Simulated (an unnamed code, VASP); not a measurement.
# Hf2Ge3 in VASP and in the unnamed code

Contents of INCAR:

```
PREC = Accurate
ENCUT = 600
EDIFF = 1E-6
ISMEAR = 0
SIGMA = 0.1
LREAL = False
LASPH = True
NELM = 60
ALGO = Normal
ISIF = 3
LWAVE = False
LCHARG = False
GGA = PE
IBRION = 2
NSW = 100
EDIFFG = -0.01
```

Contents of KPOINTS:

```
Automatic mesh
0
Gamma
  6 6 10
```

POSCAR

```
Hf2Ge3
1.0
    5.8035774000      0.0000000000      0.0000000000
   -2.9017887000      5.0260454612      0.0000000000
    0.0000000000      0.0000000000      4.3094302535
Hf Ge
2 3
Direct
    0.3333333333      0.6666666667      0.5000000000
    0.6666666667      0.3333333333      0.5000000000
    0.5000000000      0.5000000000      0.0000000000
    0.5000000000      0.0000000000      0.0000000000
    0.0000000000      0.5000000000      0.0000000000
```

Input for the unnamed code:

```yaml
crystal:
  lattice:
    - [5.8035774, 0.0, 0.0]
    - [-2.9017887, 5.0260454612, 0.0]
    - [0.0, 0.0, 4.3094302535]
  atoms:
    - { symbol: Hf, position: [0.3333333333, 0.6666666667, 0.5] }
    - { symbol: Hf, position: [0.6666666667, 0.3333333333, 0.5] }
    - { symbol: Ge, position: [0.5, 0.5, 0.0] }
    - { symbol: Ge, position: [0.5, 0.0, 0.0] }
    - { symbol: Ge, position: [0.0, 0.5, 0.0] }
basis:
  ecutwfc: 420
kpoints:
  mp_grid: { grid: [6, 6, 10] }
hamiltonian:
  xc: pbe
scf:
  occupations: { method: gaussian, width: 0.1 }
output:
  forces: true
  stress: true
  eigenvalues: true
  write_density: true
  write_potential: true
  elf: true
  volumetric_format: npy
relax:
  adjacent_minimum: "off"
  f_tol: 0.01
  max_steps: 80
  cell: { stress_tol: 0.05 }
```

Change from the starting cell: species swapped into the Nd2O3 type (P321, No. 150).

Alike in both runs: task relaxation of cell and atoms; functional PBE; k mesh 6 × 6 × 10; occupations gaussian, width 0.1 eV; no spin polarisation.

|  | VASP | unnamed code |
| --- | --- | --- |
| version | VASP 6.6.1 | unnamed code |
| potentials or method | VASP PAW PBE potentials, release 64 (Hf_pv, Ge_d), cutoff 600 eV | scalar-relativistic, plane waves, PAW |
| valence electrons in the cell | 62 | 94 |

|  | VASP | unnamed code | unnamed code less VASP |
| --- | --- | --- | --- |
| gap on the k mesh at the Fermi level, each at its own relaxed structure (eV) | none | none | - |
| relaxed volume (Å³/atom) | 25.51 | 25.51 | +0.009 |
| relaxed length of the cell vector where the two differ most (Å) | 4.248 | 4.254 | +0.0061 |

A gap of «none» marks a metal or a gap that the smearing closes. VASP's potentials hold 62 valence electrons a cell and the unnamed code's 94, so a difference there can come from the potentials and not from the codes.

Spin-orbit coupling is off throughout.

How long it took:

|  | VASP | unnamed code |
| --- | --- | --- |
| wall time | not given | 117 s |
| run on | 1 core | 1 thread |
| processor | Intel Xeon 6975P-C (Granite Rapids) | Intel Xeon at 2.7 GHz |
| launch command | `mpirun -np 1 vasp_std > vasp.out` | `dft run input.yaml --threads 1 --pin off --max-ram 2560MiB --backend cpu --events-out ev --progress --plain --runs-dir out` |

Each time is that of a single run on a host shared with other jobs, which can slow it. The unnamed code's time covers its whole relaxation, of 5 steps. The unnamed code was a development build.
